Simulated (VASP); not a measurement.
# SiSn2 (P-6m2) in VASP: further runs

SiSn2 is run at these levels: PBE; tasks: single point, relaxation of cell and atoms.

Everything below comes from runs of VASP 6.6.1. Logs are shortened: lines on timing, memory, paths and dates and some standing lists are left out, and cuts for length are marked.

## (1) The cell of the first run

Symmetry: P-6m2, No. 187, hexagonal system. Conventional cell: a = 3.282 Å, b = 3.282 Å, c = 15.641 Å, α = 90.00°, β = 90.00°, γ = 120.00°. Within 4.0 Å of Si (site symmetry 3m) lie 6 Sn at 3.00 to 3.08 Å and 6 Si at 3.28 Å. Sn (site symmetry -6m2) has 12 Sn at 3.28 to 3.60 Å within 4.3 Å. Within 4.0 Å of Sn (site symmetry -6m2) lie 6 Si at 3.08 Å and 6 Sn at 3.28 Å. Within 4.0 Å of Sn (site symmetry 3m) lie 3 Si at 3.00 Å and 9 Sn at 3.28 to 3.60 Å.

## (2) Single point, PBE

Input file INCAR:

```
SYSTEM = SiSn2
ALGO = Normal
EDIFF = 1E-6
ENCUT = 500
GGA = PE
GGA_COMPAT = .FALSE.
ISIF = 2
ISMEAR = 0
LASPH = .TRUE.
LCHARG = .TRUE.
LELF = .TRUE.
LREAL = .FALSE.
LVHAR = .TRUE.
LWAVE = .FALSE.
NBANDS = 41
NELM = 120
PREC = Accurate
SIGMA = 0.1
```

Input file KPOINTS:

```
k-points
0
G
  6 6 1
  0 0 0
```

Input file POSCAR:

```
SiSn2
1.0
    3.2818788940     -0.0000000029      0.0000000000
   -1.6409394445      2.8421904958      0.0000000000
    0.0000000000      0.0000000000     15.6412341184
Si Sn
2 4
Direct
    0.3333333333      0.6666666667      0.8450741728
    0.3333333333      0.6666666667      0.1549258272
    0.3333333333      0.6666666667      0.5000000000
    0.6666666667      0.3333333333      0.0000000000
    0.6666666667      0.3333333333      0.3040048478
    0.6666666667      0.3333333333      0.6959951522
```

Potentials or basis: VASP PAW PBE potentials, release 64 (Si, Sn_d).

Command:

```bash
cat potpaw_PBE.64/Si/POTCAR potpaw_PBE.64/Sn_d/POTCAR > POTCAR
mpirun -np 1 vasp_std > vasp.out
```

OUTCAR:

```text
SYSTEM = SiSn2
   EDIFF = 1E-6
   ENCUT = 500
   GGA = PE
   ISIF = 2
   ISMEAR = 0
   LASPH = .TRUE.
   LREAL = .FALSE.
   NELM = 120
   PREC = Accurate

 ion  position               nearest neighbor table
   1  0.333  0.667  0.845-   6 3.00   6 3.00   6 3.00   4 3.08   4 3.08   4 3.08
   2  0.333  0.667  0.155-   5 3.00   5 3.00   5 3.00   4 3.08   4 3.08   4 3.08
   3  0.333  0.667  0.500-   5 3.60   6 3.60   5 3.60   6 3.60   5 3.60   6 3.60
   4  0.667  0.333  0.000-   1 3.08   2 3.08   1 3.08   2 3.08   1 3.08   2 3.08
   5  0.667  0.333  0.304-   2 3.00   2 3.00   2 3.00   3 3.60   3 3.60   3 3.60
   6  0.667  0.333  0.696-   1 3.00   1 3.00   1 3.00   3 3.60   3 3.60   3 3.60

  LATTYP: Found a hexagonal cell.
 ALAT       =     3.2818788940
 C/A-ratio  =     4.7659388489

  Lattice vectors:

 A1 = (   3.2818788940,  -0.0000000029,   0.0000000000)
 A2 = (  -1.6409394445,   2.8421904958,   0.0000000000)
 A3 = (   0.0000000000,   0.0000000000,  15.6412341184)

Analysis of symmetry for initial positions (statically):
=====================================================================
 Subroutine PRICEL returns:
 Original cell was already a primitive cell.

 Routine SETGRP: Setting up the symmetry group for a
 hexagonal supercell.

 Subroutine GETGRP returns: Found 12 space group operations
 (whereof 12 operations were pure point group operations)
 out of a pool of 24 trial point group operations.

The static configuration has the point symmetry D_3h.

Analysis of symmetry for dynamics (positions and initial velocities):
=====================================================================
 Subroutine PRICEL returns:
 Original cell was already a primitive cell.

 Routine SETGRP: Setting up the symmetry group for a
 hexagonal supercell.

 Subroutine GETGRP returns: Found 12 space group operations
 (whereof 12 operations were pure point group operations)
 out of a pool of 24 trial point group operations.

The dynamic configuration has the point symmetry D_3h.

 Subroutine INISYM returns: Found 12 space group operations
 (whereof 12 operations are pure point group operations),
 and found     1 'primitive' translations

----------------------------------------------------------------------------------------

                                     Primitive cell

  volume of cell :     145.8971

  direct lattice vectors                    reciprocal lattice vectors
     3.281878894 -0.000000003  0.000000000     0.304703505  0.175920650  0.000000000
    -1.640939445  2.842190496  0.000000000     0.000000000  0.351841301  0.000000000
     0.000000000  0.000000000 15.641234118     0.000000000  0.000000000  0.063933574

  length of vectors
     3.281878894  3.281878894 15.641234118     0.351841301  0.351841301  0.063933574

  position of ions in fractional coordinates (direct lattice)
     0.333333333  0.666666667  0.845074173
     0.333333333  0.666666667  0.154925827
     0.333333333  0.666666667  0.500000000
     0.666666667  0.333333333  0.000000000
     0.666666667  0.333333333  0.304004848
     0.666666667  0.333333333  0.695995152

  ion indices of the primitive-cell ions
   primitive index   ion index
                 1           1
                 2           2
                 3           3
                 4           4
                 5           5
                 6           6

----------------------------------------------------------------------------------------

 KPOINTS: k-points

Automatic generation of k-mesh.
 Grid dimensions read from file:
 generate k-points for:    6    6    1

 Generating k-lattice:

  Cartesian coordinates                     Fractional coordinates (reciprocal lattice)
     0.050783917  0.029320108  0.000000000     0.166666667  0.000000000  0.000000000
     0.000000000  0.058640217  0.000000000    -0.000000000  0.166666667  0.000000000
     0.000000000  0.000000000  0.063933574     0.000000000  0.000000000  1.000000000

  Length of vectors
     0.058640217  0.058640217  0.063933574

  Shift w.r.t. Gamma in fractional coordinates (k-lattice)
     0.000000000  0.000000000  0.000000000

 Subroutine IBZKPT returns following result:
 ===========================================

 Found      7 irreducible k-points:

 Following reciprocal coordinates:
            Coordinates               Weight
  0.000000  0.000000  0.000000      1.000000
  0.166667  0.000000  0.000000      6.000000
  0.333333  0.000000  0.000000      6.000000
  0.500000  0.000000  0.000000      3.000000
  0.166667  0.166667  0.000000      6.000000
  0.333333  0.166667  0.000000     12.000000
  0.333333  0.333333  0.000000      2.000000
   k-points           NKPTS =      7   k-points in BZ     NKDIM =      7   number of bands    NBANDS=     41
   number of dos      NEDOS =    301   number of ions     NIONS =      6
   total plane-waves  NPLWV =  69120
   dimension x,y,z NGX =    24 NGY =   24 NGZ =  120
   dimension x,y,z NGXF=    48 NGYF=   48 NGZF=  240
   ions per type =               2   4
   NGX,Y,Z   is equivalent  to a cutoff of  12.16, 12.16, 12.75 a.u.
   NGXF,Y,Z  is equivalent  to a cutoff of  24.31, 24.31, 25.51 a.u.
 SYSTEM =  SiSn2
   PREC   = accura    normal or accurate (medium, high low for compatibility)
   ISTART =      0    job   : 0-new  1-cont  2-samecut
   ICHARG =      2    charge: 1-file 2-atom 10-const
   ISPIN  =      1    spin polarized calculation?
   LNONCOLLINEAR =      F non collinear calculations
   LSORBIT =      F    spin-orbit coupling
   LASPH  =      T    aspherical Exc in radial PAW
   ENCUT  =  500.0 eV  36.75 Ry    6.06 a.u.   5.98  5.98 28.52*2*pi/ulx,y,z
   NELM   =    120;   NELMIN=  2; NELMDL= -5     # of ELM steps
   EDIFF  = 0.1E-05   stopping-criterion for ELM
   LREAL  =      F    real-space projection
   EDIFFG = 0.1E-04   stopping-criterion for IOM
   NSW    =      0    number of steps for IOM
   IBRION =     -1    ionic relax: 0-MD 1-quasi-New 2-CG
   NFREE  =      0    steps in history (QN), initial steepest desc. (CG)
   ISIF   =      2    stress and relaxation
   ISYM   =      2    0-nonsym 1-usesym 2-fastsym
   POTIM  = 0.5000    time-step for ionic-motion
   TEBEG  =    0.0;   TEEND  =   0.0 temperature during run
   PSTRESS=    0.0 pullay stress
   NELECT =      64.0000    total number of electrons
   NUPDOWN=      -1.0000    fix difference up-down
   EMIN   =  10.00;   EMAX   =-10.00  energy-range for DOS
   EFERMI =   0.00;   METHOD = LEGACY
   ISMEAR =     0;   SIGMA  =   0.10  broadening in eV -4-tet -1-fermi 0-gaus
   EFERMI_NEDOS =   21; number of points for ismear=-14 and -15
   IALGO  =     38    algorithm
   IMIX   =      4    mixing-type and parameters
     AMIX     =   0.40;   BMIX     =  1.00
     AMIX_MAG =   1.60;   BMIX_MAG =  1.00
  volume/ion in A,a.u.               =      24.32       164.09
  Fermi-wavevector in a.u.,A,eV,Ry     =   1.243901  2.350633 21.052163  1.547290
  Thomas-Fermi vector in A             =   2.378192
   LORBIT       =      0    0 simple, 1 ext, 2 COOP (PROOUT), +10 PAW based schemes
   GGA     = PE    functional components
   LHFCALC =     F    Hartree Fock is set to
   AEXX    =    0.0000 exact exchange contribution
   IVDW    =     0    specifies the selected vdW correction
   LEPSILON=     F    determine dielectric tensor
   LRPA    =     F    only Hartree local field effects (RPA)
 non-spin polarized calculation
 Gauss-broadening in eV      SIGMA  =   0.10
  energy-cutoff  :      500.00
  volume of cell :      145.90
 maximum number of plane-waves:      3726
 NGX is ok and might be reduce to    24

 number of electron      63.9999993 magnetization

 Free energy of the ion-electron system (eV)
  ---------------------------------------------------
  ext. energy  EPLUGINS =         0.00000000
  ---------------------------------------------------
  free energy    TOTEN  =       -23.93767276 eV

  energy without entropy =      -23.91567955  energy(sigma->0) =      -23.92667616

 E-fermi :   7.8134     XC(G=0): -10.3119

 val. band max:        7.7970115244   @ k =   0.1667   0.1667   0.0000
 cond. band min:       7.9617084753   @ k =   0.3333   0.1667   0.0000
 fundamental gap:      0.1646969509
 Fermi energy:         7.8134389454

 k-point     1 :       0.0000    0.0000    0.0000
  band No.  band energies     occupation
      1     -13.8544      2.00000
      2     -13.8544      2.00000
      3     -13.7993      2.00000
      4     -13.7984      2.00000
      5     -13.7896      2.00000
      6     -13.7896      2.00000
[... 33 lines left out ...]
     40      15.1542      0.00000
     41      15.1544      0.00000

 k-point     2 :       0.1667    0.0000    0.0000
  band No.  band energies     occupation
      1     -13.8661      2.00000
      2     -13.8100      2.00000
      3     -13.8076      2.00000
      4     -13.7673      2.00000
      5     -13.7625      2.00000
      6     -13.7460      2.00000
[... 33 lines left out ...]
     40      13.3109      0.00000
     41      14.2505      0.00000

 k-point     3 :       0.3333    0.0000    0.0000
  band No.  band energies     occupation
      1     -13.8970      2.00000
      2     -13.8400      2.00000
      3     -13.7618      2.00000
      4     -13.7533      2.00000
      5     -13.7475      2.00000
      6     -13.7401      2.00000
[... 33 lines left out ...]
     40      12.7025      0.00000
     41      12.7178      0.00000

 k-point     4 :       0.5000    0.0000    0.0000
  band No.  band energies     occupation
      1     -13.9133      2.00000
      2     -13.8564      2.00000
      3     -13.7862      2.00000
      4     -13.7711      2.00000
      5     -13.7634      2.00000
      6     -13.7616      2.00000
[... 33 lines left out ...]
     40      11.7197      0.00000
     41      12.1601      0.00000

 k-point     5 :       0.1667    0.1667    0.0000
  band No.  band energies     occupation
      1     -13.8606      2.00000
      2     -13.7953      2.00000
      3     -13.7849      2.00000
      4     -13.7591      2.00000
      5     -13.7447      2.00000
      6     -13.7322      2.00000
[... 33 lines left out ...]
     40      12.0815      0.00000
     41      12.8471      0.00000

 k-point     6 :       0.3333    0.1667    0.0000
  band No.  band energies     occupation
      1     -13.8631      2.00000
      2     -13.8046      2.00000
      3     -13.7734      2.00000
      4     -13.7569      2.00000
      5     -13.7235      2.00000
      6     -13.7222      2.00000
[... 33 lines left out ...]
     40      10.4761      0.00000
     41      10.6967      0.00000

 k-point     7 :       0.3333    0.3333    0.0000
  band No.  band energies     occupation
      1     -13.7751      2.00000
      2     -13.7705      2.00000
      3     -13.7581      2.00000
      4     -13.7526      2.00000
      5     -13.7422      2.00000
      6     -13.7401      2.00000
[... 33 lines left out ...]
     40       8.9204      0.00000
     41      11.6339      0.00000

------------------------ aborting loop because EDIFF is reached ----------------------------------------

  FORCE on cell =-STRESS in cart. coord.  units (eV):
  Direction    XX          YY          ZZ          XY          YZ          ZX
  --------------------------------------------------------------------------------------
  -------------------------------------------------------------------------------------
  Total       -0.1688057     -0.1688057      0.0112423      0.0000000      0.0000000      0.0000000
  in kB       -1.8537491     -1.8537491      0.1234577      0.0000000      0.0000000      0.0000000
  external PRESSURE =      -1.1946801 kB  Pullay stress =       0.0000000 kB

 VOLUME and BASIS-vectors are now :
 -----------------------------------------------------------------------------
  energy-cutoff  :      500.00
  volume of cell :      145.90
      direct lattice vectors                 reciprocal lattice vectors
     3.281878894 -0.000000003  0.000000000     0.304703505  0.175920650  0.000000000
    -1.640939445  2.842190496  0.000000000     0.000000000  0.351841301  0.000000000
     0.000000000  0.000000000 15.641234118     0.000000000  0.000000000  0.063933574

 POSITION                                       TOTAL-FORCE (eV/Angst)
 -----------------------------------------------------------------------------------
      0.00000      1.89479     13.21800        -0.000000      0.000000      0.015482
      0.00000      1.89479      2.42323        -0.000000     -0.000000     -0.015482
      0.00000      1.89479      7.82062         0.000000     -0.000000      0.000000
      1.64094      0.94740      0.00000         0.000000      0.000000      0.000000
      1.64094      0.94740      4.75501         0.000000     -0.000000      0.011522
      1.64094      0.94740     10.88622         0.000000     -0.000000     -0.011522
 -----------------------------------------------------------------------------------
    total drift:                               -0.000000      0.000000      0.000000

  FREE ENERGIE OF THE ION-ELECTRON SYSTEM (eV)
  ---------------------------------------------------
  free  energy   TOTEN  =       -23.9376727642 eV

  energy  without entropy=      -23.9156795487  energy(sigma->0) =      -23.92667616
```

It took 42 s on 1 thread of Intel Xeon (Emerald Rapids), shared host; peak memory 0.25 GiB.

What came out:

| Item | Value |
| --- | --- |
| Free energy | -23.9377 eV |
| Pressure | -0.1 GPa |
| Largest force | 0.015 eV/Å |
| Band gap on the k mesh | zero (bands 32 and 33 overlap by 6.77 eV) |

Forces on the atoms (eV/Å):
```
Si   0.000  0.000  0.015
Si   0.000  0.000 -0.015
Sn   0.000  0.000  0.000
Sn   0.000  0.000  0.000
Sn   0.000  0.000  0.012
Sn   0.000  0.000 -0.012
```

Stress tensor (GPa, compression positive):
```
-0.19  0.00  0.00
 0.00 -0.19  0.00
 0.00  0.00  0.01
```

Caveat: the k points lie up to 0.40 Å⁻¹ apart, too coarse for converged energies and pressures of a metal; spin-orbit coupling is left out, which moves the levels of the heavy elements.

## (3) Relaxation of cell and atoms, PBE

This run uses another cell than the first one, of 23.78 Å³/atom.

Input file INCAR:

```
ALGO = Normal ; EDIFF = 1E-7
EDIFFG = -0.04 ; ENCUT = 500
GGA = PE ; GGA_COMPAT = F
IBRION = 2 ; ISIF = 3
ISMEAR = 0 ; LASPH = T
LCHARG = F ; LREAL = F
LWAVE = F ; NELM = 120
NELMIN = 4 ; NSW = 90
PREC = Accurate ; SIGMA = 0.1
```

Input file KPOINTS:

```
k-points
0
Gamma
  6 6 1
```

Input file POSCAR:

```
SiSn2
1.0
    3.2455712300      0.0000000000      0.0000000000
   -1.6227856100      2.8107471300      0.0000000000
    0.0000000000      0.0000000000     15.6402932200
Si Sn
2 4
Direct
    0.3333333300      0.6666666700      0.8333333300
    0.3333333300      0.6666666700      0.1666666700
    0.3333333300      0.6666666700      0.5000000000
    0.6666666700      0.3333333300      0.0000000000
    0.6666666700      0.3333333300      0.3333333300
    0.6666666700      0.3333333300      0.6666666700
```

Potentials or basis: VASP PAW PBE potentials, release 64 (Si, Sn_d).

Command:

```bash
cat potpaw_PBE.64/Si/POTCAR potpaw_PBE.64/Sn_d/POTCAR > POTCAR
mpirun -np 1 vasp_std > vasp.out
```

OUTCAR:

```text
EDIFF = 1E-7
   EDIFFG = -0.04
   ENCUT = 500
   GGA = PE
   IBRION = 2
   ISIF = 3
   ISMEAR = 0
   LASPH = T
   LREAL = F
   NELM = 120
   NELMIN = 4
   NSW = 90
   PREC = Accurate

 ion  position               nearest neighbor table
   1  0.333  0.667  0.833-   6 3.21   6 3.21   6 3.21   4 3.21   4 3.21   4 3.21
   2  0.333  0.667  0.167-   5 3.21   5 3.21   5 3.21   4 3.21   4 3.21   4 3.21
   3  0.333  0.667  0.500-   5 3.21   6 3.21   5 3.21   6 3.21   5 3.21   6 3.21
   4  0.667  0.333  0.000-   1 3.21   2 3.21   1 3.21   2 3.21   1 3.21   2 3.21
   5  0.667  0.333  0.333-   2 3.21   2 3.21   2 3.21   3 3.21   3 3.21   3 3.21
   6  0.667  0.333  0.667-   1 3.21   1 3.21   1 3.21   3 3.21   3 3.21   3 3.21

  LATTYP: Found a hexagonal cell.
 ALAT       =     3.2455712300
 C/A-ratio  =     4.8189647096

  Lattice vectors:

 A1 = (   3.2455712300,   0.0000000000,   0.0000000000)
 A2 = (  -1.6227856100,   2.8107471300,   0.0000000000)
[... 285 lines left out ...]

[... ionic steps 4 to 20 ...]

--------------------------------------- Ionic step       21  -------------------------------------------

 number of electron      63.9999972 magnetization

------------------------ aborting loop because EDIFF is reached ----------------------------------------
[... 75 lines left out ...]
--------------------------------------- Ionic step       23  -------------------------------------------

 number of electron      63.9999951 magnetization

 Free energy of the ion-electron system (eV)
  ---------------------------------------------------
  ext. energy  EPLUGINS =         0.00000000
  ---------------------------------------------------
  free energy    TOTEN  =       -24.29955044 eV

  energy without entropy =      -24.29185614  energy(sigma->0) =      -24.29570329

 E-fermi :   7.8312     XC(G=0): -10.4407

 val. band max:        7.7289102523   @ k =   0.3333   0.1667   0.0000
 cond. band min:       8.1101048396   @ k =   0.1667   0.1667   0.0000
 fundamental gap:      0.3811945873
 Fermi energy:         7.8312332791

 k-point     1 :       0.0000    0.0000    0.0000
  band No.  band energies     occupation
      1     -13.4152      2.00000
      2     -13.4152      2.00000
      3     -13.3874      2.00000
      4     -13.3791      2.00000
      5     -13.3791      2.00000
      6     -13.3685      2.00000
[... 309 lines left out ...]
  FREE ENERGIE OF THE ION-ELECTRON SYSTEM (eV)
  ---------------------------------------------------
  free  energy   TOTEN  =       -24.2995504430 eV

  energy  without entropy=      -24.2918561448  energy(sigma->0) =      -24.29570329

 reached required accuracy - stopping structural energy minimisation
```

Run time: 15 min. Hardware: 1 thread of Intel Xeon (Emerald Rapids), shared host; peak memory 0.26 GiB.

Results:

| Property | Result |
| --- | --- |
| Free energy | -24.2996 eV |
| Relaxed volume | 23.66 Å³/atom |
| Relaxed cell | a = 3.423 Å, b = 3.423 Å, c = 13.987 Å, α = 90.00°, β = 90.00°, γ = 120.00° |
| Space group after relaxing (to 0.1 Å) | P-6m2 (No. 187) |
| Energy gained by relaxing | 146.5 meV/atom |
| Ionic steps | 23 |
| Pressure after relaxing | -0.1 GPa |
| Largest force after relaxing | 0.036 eV/Å |
| Band gap on the k mesh | zero (bands 32 and 33 overlap by 6.06 eV) |

Forces on the atoms (eV/Å):
```
Si   0.000  0.000 -0.036
Si   0.000  0.000  0.036
Sn   0.000  0.000  0.000
Sn   0.000  0.000  0.000
Sn   0.000  0.000  0.000
Sn   0.000  0.000  0.000
```

The path:
```csv
step,energy change (eV),largest force (eV/Å),pressure (GPa),volume (Å³)
1,0.0000,0.9749,1.77,142.68
2,-0.1209,0.8674,-0.62,148.15
3,-0.1502,0.7903,-2.22,152.62
4,-0.2491,0.7709,-2.20,151.46
5,-0.4561,0.3314,-1.51,147.93
6,-0.4757,0.4686,-1.10,146.77
7,-0.4745,0.7240,-0.44,145.27
8,-0.5746,1.0504,0.83,142.49
9,-0.5763,1.0884,1.09,142.17
10,-0.6861,0.6977,0.68,143.42
11,-0.6883,0.6429,0.65,143.62
12,-0.7620,0.3895,-0.71,145.51
13,-0.7967,0.3282,-2.08,147.83
14,-0.8512,0.2188,-1.28,144.87
15,-0.8639,0.0974,-0.65,142.98
16,-0.8640,0.0812,-0.56,142.74
17,-0.8743,0.1102,0.12,141.46
18,-0.8744,0.1099,0.09,141.50
19,-0.8755,0.0940,0.04,141.62
20,-0.8777,0.0518,-0.13,141.98
21,-0.8769,0.0432,-0.45,142.70
22,-0.8782,0.0447,-0.27,142.26
23,-0.8790,0.0364,-0.15,141.94
```

Final structure:
```
Si Sn
1.0
     3.42317    0.00000    0.00000
    -1.71158    2.96455    0.00000
     0.00000    0.00000   13.98658
Si Sn
2 4
Direct
  0.33333 0.66667 0.84473
  0.33333 0.66667 0.15527
  0.33333 0.66667 0.50000
  0.66667 0.33333 0.00000
  0.66667 0.33333 0.31301
  0.66667 0.33333 0.68698
```

Caveat: the k points lie up to 0.45 Å⁻¹ apart in the final cell, too coarse for converged energies and pressures of a metal; spin-orbit coupling is left out, which moves the levels of the heavy elements.

The gap in the log of VASP goes by the Fermi energy; the results here count the filled bands.